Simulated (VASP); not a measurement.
# ZnCu (P4/mmm) in VASP: single point with PBE

Aim: the single point of ZnCu with PBE.

All numbers are computed with VASP 6.6.1; they aren't measurements. Logs are shortened: lines on timing, memory, paths and dates and some standing lists are left out, and cuts for length are marked.

## Step 1: The cell of the first run

Symmetry: P4/mmm, No. 123, tetragonal system. The conventional cell has a = 2.798 Å, b = 2.798 Å, c = 3.092 Å, α = 90.00°, β = 90.00°, γ = 90.00°. Within 3.3 Å of Zn (site symmetry 4/mmm) lie 8 Cu at 2.51 Å and 6 Zn at 2.80 to 3.09 Å. Cu (site symmetry 4/mmm) has 8 Zn at 2.51 Å and 6 Cu at 2.80 to 3.09 Å within 3.3 Å.

## Step 2: Single point, PBE (strain -0.050 along x and y, +0.050 along z)

Input file INCAR:

```
SYSTEM = ZnCu
ALGO = Fast
EDIFF = 1E-7
ENCUT = 520
GGA = PE
ISIF = 2
ISMEAR = 0
LASPH = .TRUE.
LCHARG = .FALSE.
LREAL = .FALSE.
LWAVE = .FALSE.
NBANDS = 18
NELM = 60
PREC = Accurate
SIGMA = 0.15
```

Input file KPOINTS:

```
k-points
0
G
  16 16 16
  0 0 0
```

Input file POSCAR:

```
ZnCu
1.0
    2.7977500000      0.0000000000      0.0000000000
    0.0000000000      2.7977500000      0.0000000000
    0.0000000000      0.0000000000      3.0922500000
Zn Cu
1 1
Direct
    0.5000000000      0.5000000000      0.5000000000
    0.0000000000      0.0000000000      0.0000000000
```

Potentials or basis: VASP PAW PBE potentials, release 64 (Zn, Cu).

Run with:

```
> cat potpaw_PBE.64/Zn/POTCAR potpaw_PBE.64/Cu/POTCAR > POTCAR
> mpirun -np 1 vasp_std > vasp.out
```

OUTCAR:

```text
SYSTEM = ZnCu
   EDIFF = 1E-7
   ENCUT = 520
   GGA = PE
   ISIF = 2
   ISMEAR = 0
   LASPH = .TRUE.
   LREAL = .FALSE.
   NELM = 60
   PREC = Accurate

 ion  position               nearest neighbor table
   1  0.500  0.500  0.500-   2 2.51   2 2.51   2 2.51   2 2.51   2 2.51   2 2.51   2 2.51   2 2.51

   2  0.000  0.000  0.000-   1 2.51   1 2.51   1 2.51   1 2.51   1 2.51   1 2.51   1 2.51   1 2.51

  LATTYP: Found a simple tetragonal cell.
 ALAT       =     2.7977500000
 C/A-ratio  =     1.1052631579

  Lattice vectors:

 A1 = (   2.7977500000,   0.0000000000,   0.0000000000)
 A2 = (   0.0000000000,   2.7977500000,   0.0000000000)
 A3 = (   0.0000000000,   0.0000000000,   3.0922500000)

Analysis of symmetry for initial positions (statically):
=====================================================================
 Subroutine PRICEL returns:
 Original cell was already a primitive cell.

 Routine SETGRP: Setting up the symmetry group for a
 simple tetragonal supercell.

 Subroutine GETGRP returns: Found 16 space group operations
 (whereof 16 operations were pure point group operations)
 out of a pool of 16 trial point group operations.

The static configuration has the point symmetry D_4h.

Analysis of symmetry for dynamics (positions and initial velocities):
=====================================================================
 Subroutine PRICEL returns:
 Original cell was already a primitive cell.

 Routine SETGRP: Setting up the symmetry group for a
 simple tetragonal supercell.

 Subroutine GETGRP returns: Found 16 space group operations
 (whereof 16 operations were pure point group operations)
 out of a pool of 16 trial point group operations.

The dynamic configuration has the point symmetry D_4h.

 Subroutine INISYM returns: Found 16 space group operations
 (whereof 16 operations are pure point group operations),
 and found     1 'primitive' translations

----------------------------------------------------------------------------------------

                                     Primitive cell

  volume of cell :      24.2043

  direct lattice vectors                    reciprocal lattice vectors
     2.797750000  0.000000000  0.000000000     0.357430078  0.000000000  0.000000000
     0.000000000  2.797750000  0.000000000     0.000000000  0.357430078  0.000000000
     0.000000000  0.000000000  3.092250000     0.000000000  0.000000000  0.323389118

  length of vectors
     2.797750000  2.797750000  3.092250000     0.357430078  0.357430078  0.323389118

  position of ions in fractional coordinates (direct lattice)
     0.500000000  0.500000000  0.500000000
     0.000000000  0.000000000  0.000000000

  ion indices of the primitive-cell ions
   primitive index   ion index
                 1           1
                 2           2

----------------------------------------------------------------------------------------

 KPOINTS: k-points

Automatic generation of k-mesh.
 Grid dimensions read from file:
 generate k-points for:   16   16   16

 Generating k-lattice:

  Cartesian coordinates                     Fractional coordinates (reciprocal lattice)
     0.022339380  0.000000000  0.000000000     0.062500000  0.000000000  0.000000000
     0.000000000  0.022339380  0.000000000     0.000000000  0.062500000  0.000000000
     0.000000000  0.000000000  0.020211820     0.000000000  0.000000000  0.062500000

  Length of vectors
     0.022339380  0.022339380  0.020211820

  Shift w.r.t. Gamma in fractional coordinates (k-lattice)
     0.000000000  0.000000000  0.000000000

 Subroutine IBZKPT returns following result:
 ===========================================

 Found    405 irreducible k-points:

 Following reciprocal coordinates:
            Coordinates               Weight
  0.000000  0.000000  0.000000      1.000000
  0.062500  0.000000  0.000000      4.000000
  0.125000  0.000000  0.000000      4.000000
  0.187500  0.000000  0.000000      4.000000
  0.250000  0.000000  0.000000      4.000000
  0.312500  0.000000  0.000000      4.000000
[... 16 lines left out ...]
  0.437500  0.125000  0.000000      8.000000
  0.500000  0.125000  0.000000      4.000000
 [... further k-points ...]
   k-points           NKPTS =    405   k-points in BZ     NKDIM =    405   number of bands    NBANDS=     18
   number of dos      NEDOS =    301   number of ions     NIONS =      2
   total plane-waves  NPLWV =  13824
   dimension x,y,z NGX =    24 NGY =   24 NGZ =   24
   dimension x,y,z NGXF=    48 NGYF=   48 NGZF=   48
   ions per type =               1   1
   NGX,Y,Z   is equivalent  to a cutoff of  14.26, 14.26, 12.90 a.u.
   NGXF,Y,Z  is equivalent  to a cutoff of  28.52, 28.52, 25.81 a.u.
 SYSTEM =  ZnCu
   PREC   = accura    normal or accurate (medium, high low for compatibility)
   ISTART =      0    job   : 0-new  1-cont  2-samecut
   ICHARG =      2    charge: 1-file 2-atom 10-const
   ISPIN  =      1    spin polarized calculation?
   LNONCOLLINEAR =      F non collinear calculations
   LSORBIT =      F    spin-orbit coupling
   LASPH  =      T    aspherical Exc in radial PAW
   ENCUT  =  520.0 eV  38.22 Ry    6.18 a.u.   5.20  5.20  5.75*2*pi/ulx,y,z
   NELM   =     60;   NELMIN=  2; NELMDL= -5     # of ELM steps
   EDIFF  = 0.1E-06   stopping-criterion for ELM
   LREAL  =      F    real-space projection
   EDIFFG = 0.1E-05   stopping-criterion for IOM
   NSW    =      0    number of steps for IOM
   IBRION =     -1    ionic relax: 0-MD 1-quasi-New 2-CG
   NFREE  =      0    steps in history (QN), initial steepest desc. (CG)
   ISIF   =      2    stress and relaxation
   ISYM   =      2    0-nonsym 1-usesym 2-fastsym
   POTIM  = 0.5000    time-step for ionic-motion
   TEBEG  =    0.0;   TEEND  =   0.0 temperature during run
   PSTRESS=    0.0 pullay stress
   NELECT =      23.0000    total number of electrons
   NUPDOWN=      -1.0000    fix difference up-down
   EMIN   =  10.00;   EMAX   =-10.00  energy-range for DOS
   EFERMI =   0.00;   METHOD = LEGACY
   ISMEAR =     0;   SIGMA  =   0.15  broadening in eV -4-tet -1-fermi 0-gaus
   EFERMI_NEDOS =   21; number of points for ismear=-14 and -15
   IALGO  =     68    algorithm
   IMIX   =      4    mixing-type and parameters
     AMIX     =   0.40;   BMIX     =  1.00
     AMIX_MAG =   1.60;   BMIX_MAG =  1.00
  volume/ion in A,a.u.               =      12.10        81.67
  Fermi-wavevector in a.u.,A,eV,Ry     =   1.609484  3.041484 35.245055  2.590438
  Thomas-Fermi vector in A             =   2.705187
   LORBIT       =      0    0 simple, 1 ext, 2 COOP (PROOUT), +10 PAW based schemes
   GGA     = PE    functional components
   LHFCALC =     F    Hartree Fock is set to
   AEXX    =    0.0000 exact exchange contribution
   IVDW    =     0    specifies the selected vdW correction
   LEPSILON=     F    determine dielectric tensor
   LRPA    =     F    only Hartree local field effects (RPA)
 non-spin polarized calculation
 RMM-DIIS sequential band-by-band and
 Gauss-broadening in eV      SIGMA  =   0.15
  energy-cutoff  :      520.00
  volume of cell :       24.20
 maximum number of plane-waves:       684
 NGX is ok and might be reduce to    24

 number of electron      23.0000003 magnetization

 Free energy of the ion-electron system (eV)
  ---------------------------------------------------
  ext. energy  EPLUGINS =         0.00000000
  ---------------------------------------------------
  free energy    TOTEN  =        -4.95219320 eV

  energy without entropy =       -4.94576131  energy(sigma->0) =       -4.94897725

 E-fermi :   6.1068     XC(G=0): -12.7054

 val. band max:        6.0947997003   @ k =   0.3750   0.1875   0.1875
 cond. band min:       6.1100581428   @ k =   0.4375   0.3750   0.1875
 fundamental gap:      0.0152584425
 Fermi energy:         6.1067555288

 k-point     1 :       0.0000    0.0000    0.0000
  band No.  band energies     occupation
      1      -4.6978      2.00000
      2      -2.0080      2.00000
      3      -1.9749      2.00000
      4      -1.2207      2.00000
      5      -1.2207      2.00000
      6      -1.0918      2.00000
[... 10 lines left out ...]
     17      20.2783      0.00000
     18      28.8184      0.00000

 k-point     2 :       0.0625    0.0000    0.0000
  band No.  band energies     occupation
      1      -4.6189      2.00000
      2      -1.9925      2.00000
      3      -1.9597      2.00000
      4      -1.2314      2.00000
      5      -1.2162      2.00000
      6      -1.1009      2.00000
[... 10 lines left out ...]
     17      20.8625      0.00000
     18      28.3782      0.00000

 k-point     3 :       0.1250    0.0000    0.0000
  band No.  band energies     occupation
      1      -4.3845      2.00000
      2      -1.9538      2.00000
      3      -1.9090      2.00000
      4      -1.2617      2.00000
      5      -1.2036      2.00000
      6      -1.1268      2.00000
[... 10 lines left out ...]
     17      22.6522      0.00000
     18      26.8502      0.00000

 k-point     4 :       0.1875    0.0000    0.0000
  band No.  band energies     occupation
      1      -4.0017      2.00000
      2      -1.9026      2.00000
      3      -1.8202      2.00000
      4      -1.3068      2.00000
      5      -1.1846      2.00000
      6      -1.1654      2.00000
[... 375 lines left out ...]
      4      -1.4735      2.00000
      5      -1.1979      2.00000
      6      -0.8553      2.00000
[... 10 lines left out ...]
     17      20.0446      0.00000
     18      21.3354      0.00000

 k-point    23 :       0.4375    0.1250    0.0000
  band No.  band energies     occupation
      1      -1.8982      2.00000
      2      -1.6490      2.00000
      3      -1.5483      2.00000
      4      -1.5046      2.00000
      5      -1.1925      2.00000
      6      -0.2259      2.00000
[... 10 lines left out ...]
     17      18.5275      0.00000
     18      20.2134      0.00000

 k-point    24 :       0.5000    0.1250    0.0000
  band No.  band energies     occupation
      1      -1.8129      2.00000
      2      -1.6363      2.00000
      3      -1.5704      2.00000
      4      -1.5155      2.00000
      5      -1.1906      2.00000
      6       0.2998      2.00000
[... 10 lines left out ...]
     17      18.7011      0.00000
     18      19.5461      0.00000

 [... further k-points ...]

------------------------ aborting loop because EDIFF is reached ----------------------------------------

  FORCE on cell =-STRESS in cart. coord.  units (eV):
  Direction    XX          YY          ZZ          XY          YZ          ZX
  --------------------------------------------------------------------------------------
  -------------------------------------------------------------------------------------
  Total        1.6252794      1.6252794      1.6327766      0.0000000      0.0000000      0.0000000
  in kB      107.5836302    107.5836302    108.0799024      0.0000000      0.0000000      0.0000000
  external PRESSURE =     107.7490543 kB  Pullay stress =       0.0000000 kB

 VOLUME and BASIS-vectors are now :
 -----------------------------------------------------------------------------
  energy-cutoff  :      520.00
  volume of cell :       24.20
      direct lattice vectors                 reciprocal lattice vectors
     2.797750000  0.000000000  0.000000000     0.357430078  0.000000000  0.000000000
     0.000000000  2.797750000  0.000000000     0.000000000  0.357430078  0.000000000
     0.000000000  0.000000000  3.092250000     0.000000000  0.000000000  0.323389118

 POSITION                                       TOTAL-FORCE (eV/Angst)
 -----------------------------------------------------------------------------------
      1.39888      1.39888      1.54612         0.000000      0.000000      0.000000
      0.00000      0.00000      0.00000         0.000000      0.000000      0.000000
 -----------------------------------------------------------------------------------
    total drift:                                0.000000      0.000000     -0.000000

  FREE ENERGIE OF THE ION-ELECTRON SYSTEM (eV)
  ---------------------------------------------------
  free  energy   TOTEN  =        -4.9521931974 eV

  energy  without entropy=       -4.9457613112  energy(sigma->0) =       -4.94897725
```

Wall time 6.7 min (1 thread of AMD EPYC, shared host); peak memory 0.26 GiB.

What came out:

* Free energy: -4.9522 eV
* Pressure: 10.8 GPa
* Band gap on the k mesh: zero (an odd number of electrons rules out a gap without spin polarisation)

Caveat: the cell differs from its parent crystal (strain -0.050 along x and y, +0.050 along z); the cell stands under pressure.
